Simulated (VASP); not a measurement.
Wanted: the native input for a VASP 6.6.1 run.

```
Task                   : single point
Functional             : PBE
Potentials or basis    : VASP PAW PBE potentials, release 64 (Na_pv, Zn, Ce, F)
Cutoff                 : 600 eV
k mesh                 : 4 × 4 × 3
Occupations            : fermi-dirac, width 0.1 eV
Spin                   : no spin polarisation
Dipole correction      : no
Further INCAR settings : ALGO = Normal; EDIFF = 1e-06; NBANDS = 73
```

The structure of NaCe2ZnF11 lies in POSCAR:

```
NaCe2ZnF11
1.0
    4.6977340000      3.4849120000      0.0000000000
    4.6977340000     -3.4849120000      0.0000000000
    3.5462820000      0.0000000000     -7.2133460000
Na Zn Ce F
1 1 2 11
Direct
    0.0000000000      0.0000000000      0.0000000000
    0.0000000000      0.0000000000      0.5000000000
    0.5053400000      0.5053400000      0.7638500000
    0.4946600000      0.4946600000      0.2361500000
    0.5000000000      0.5000000000      0.5000000000
    0.3293000000      0.6707000000      0.0000000000
    0.6707000000      0.3293000000      0.0000000000
    0.2472000000      0.2472000000      0.3502000000
    0.7528000000      0.7528000000      0.6498000000
    0.2670000000      0.2670000000      0.8911000000
    0.7330000000      0.7330000000      0.1089000000
    0.2220000000      0.8098000000      0.6862000000
    0.1902000000      0.7780000000      0.3138000000
    0.7780000000      0.1902000000      0.3138000000
    0.8098000000      0.2220000000      0.6862000000
```

These files were run (other wordings do the same):

INCAR

```
PREC = Accurate
ENCUT = 600
EDIFF = 1E-6
ISMEAR = -1
SIGMA = 0.1
LREAL = False
LASPH = True
NELM = 200
ALGO = Normal
ISIF = 2
LWAVE = False
LCHARG = True
GGA = PE
LELF = True
LVHAR = True
NBANDS = 73
GGA_COMPAT = False
LMAXMIX = 6
```

KPOINTS

```
regular mesh
0
Gamma
  4 4 3
```

Potentials or basis: VASP PAW PBE potentials, release 64 (Na_pv, Zn, Ce, F).

Run with:

```sh
$ cat potpaw_PBE.64/Na_pv/POTCAR potpaw_PBE.64/Zn/POTCAR potpaw_PBE.64/Ce/POTCAR potpaw_PBE.64/F/POTCAR > POTCAR
$ mpirun -np 1 vasp_std > vasp.out
```

Results of the run:

```json
{"Pressure": "10.5 GPa", "Largest force": "2.122 eV/Å", "Band gap on the k mesh": "2.92 eV"}
```

Caveat: the cell stands under pressure; spin-orbit coupling is left out, which moves the levels of the heavy elements; forces of over 1 eV/Å act on the atoms, so gaps and moduli don't describe the material at rest.

It took 16 min on 1 thread of Intel Xeon 8481C, with other jobs on the host, peak memory 0.6 GiB.
